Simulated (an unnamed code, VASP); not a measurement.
**OsCl4: VASP beside the unnamed code**

```xyz
5
Lattice="3.9645 -4.1630 0.0000 3.9645 4.1630 0.0000 0.0000 0.0000 3.5600" Properties=species:S:1:pos:R:3 pbc="T T T"
Os    0.0000    0.0000    0.0000
Cl    3.9645   -2.5861    1.7800
Cl    3.9645    2.5861    1.7800
Cl    2.2614    0.0000    0.0000
Cl    5.6676    0.0000    0.0000
```

Alike in both runs: task single point; functional LDA; k mesh 4 × 4 × 5; occupations gaussian, width 0.05 eV; collinear spin.

```csv
,VASP,unnamed code
version,VASP 6.6.1,unnamed code
potentials or method,"VASP PAW LDA potentials, release 64 (Os_sv_GW, Cl)","scalar-relativistic, plane waves, PAW"
plane-wave cutoff (eV),560,420
valence electrons in the cell,44,44
```

|  | VASP | unnamed code | unnamed code less VASP |
| --- | --- | --- | --- |
| gap on the k mesh at the Fermi level (eV) | none | none | - |
| pressure (GPa) | -3.4 | -3.2 | +0.15 |
| traceless stress, the component that is largest in VASP (GPa) | -0.28 | -0.27 | +0.005 |
| rms of the force components (eV/Å) | 0.238 | 0.250 | +0.0117 |
| net moment per atom (μB) | 0.39 | 0.39 | +0.003 |
| size of the moment on the site where the two differ most (μB) | 1.16 | 0.94 | -0.219 |

LDA's correlation is that of Perdew and Zunger in VASP and of Perdew and Wang (1992) in the unnamed code. Site moments also hang on the region over which each program counts them. Atom by atom the forces differ by 0.012 eV/Å (rms over components). A gap of «none» marks a metal or a gap that the smearing closes.

Neither program's run includes spin-orbit coupling.

Time and hardware:

- unnamed code: 3 s of wall time on 4 threads of an Arm Neoverse V1, started by `dft run input.yaml --threads 4 --pin off --max-ram 6144MiB --backend cpu --events-out ev --progress --plain --runs-dir out`.

Each run was timed once on a host shared with other jobs, which can slow it. A time includes anything else that the run computed. The unnamed code was a development build. These times show the scale of the cost.
